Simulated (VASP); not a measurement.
A run of VASP 6.6.1 is set up as follows.

INCAR

```
SYSTEM = Hf6TiO16
PREC = Accurate ; ENCUT = 520
EDIFF = 1E-6 ; ISMEAR = -1
SIGMA = 0.01 ; LREAL = .FALSE.
LASPH = .TRUE. ; NELM = 120
ALGO = Normal ; ISIF = 2
LWAVE = .FALSE. ; LCHARG = .TRUE.
GGA = PE ; LELF = .TRUE.
LVHAR = .TRUE. ; NELECT = 172.0
NBANDS = 101 ; GGA_COMPAT = .FALSE.
```

The input KPOINTS:

```
Automatic mesh
0
G
  1 1 1
  0 0 0
```

Contents of POSCAR:

```
Hf6TiO16
1.0
    0.0000000000      5.0697034800      5.1017273300
    5.2943205200      0.0000000000      5.1017273300
    5.2943205200      5.0697034800      0.0000000000
Hf Ti O
6 1 16
Direct
    0.2496614180      0.0154511434      0.0102042734
    0.7862837257      0.9826222578      0.4785129287
    0.2329627003      0.0473149209      0.4723704645
    0.7314676319      0.5302034814      0.0100741594
    0.2347824619      0.5016732043      0.4551645959
    0.7751163861      0.9911757767      0.9531912032
    0.3542968366      0.5200309570      0.8940832757
   -0.0122025209      0.2707310378      0.1063096027
    0.5128215995      0.8402377770      0.5582984416
    0.3692237401      0.4436376168      0.6949657181
    0.9076720741      0.9310104727      0.1783944033
    0.1655756743      0.3918798336      0.3004764350
    0.5874400514      0.9373066661      0.8165006383
    0.3715249963      0.6680819166      0.0982417286
    0.8793634488      0.1187820166      0.6019261433
    0.1585992432      0.8506701017      0.3881938801
    0.6455329335      0.3473886149      0.9191149855
    0.4087510436      0.0929884330      0.1244608121
    0.9145297143      0.6143475650      0.6767676923
    0.1797329122      0.1783218958      0.7105662971
    0.7284963643      0.6867245075      0.1596490702
    0.1173376850      0.7862570588      0.8402273913
    0.5623265753      0.2852528268      0.3622748375
```

Potentials or basis: VASP PAW PBE potentials, release 64 (Hf_pv, Ti_sv, O).

Command:

```console
$ cat potpaw_PBE.64/Hf_pv/POTCAR potpaw_PBE.64/Ti_sv/POTCAR potpaw_PBE.64/O/POTCAR > POTCAR
$ mpirun -np 1 vasp_gam > vasp.out
```

Q: Predict the largest force.

A: 0.949 eV/Å.

Forces on the atoms (eV/Å):
```
Hf  -0.017 -0.030  0.043
Hf  -0.003 -0.010  0.042
Hf  -0.069  0.101  0.011
Hf  -0.009 -0.123  0.042
Hf  -0.105  0.075  0.075
Hf  -0.009 -0.041  0.007
Ti   0.401  0.333 -0.793
O   -0.077 -0.110  0.057
O    0.142 -0.133  0.149
O   -0.038 -0.120 -0.284
O    0.040 -0.058  0.072
O   -0.158  0.184  0.128
O    0.023 -0.006  0.058
O    0.018 -0.008  0.064
O   -0.144  0.122 -0.029
O   -0.083 -0.018  0.051
O   -0.028  0.208  0.067
O   -0.024 -0.108  0.034
O    0.007  0.004  0.102
O   -0.019 -0.068 -0.017
O   -0.047 -0.167  0.080
O    0.090 -0.112 -0.039
O    0.110  0.085  0.082
```

Caveat: the k points lie up to 1.06 Å⁻¹ apart, too coarse for converged energies, forces and pressures; the cell carries a net charge on a neutralising background, which shifts energy and pressure.

Run time: the PBE single point behind this (23 atoms in its input) needed 2.1 min (wall time) on one MPI rank of Intel Xeon (Emerald Rapids). The host was shared with other jobs.
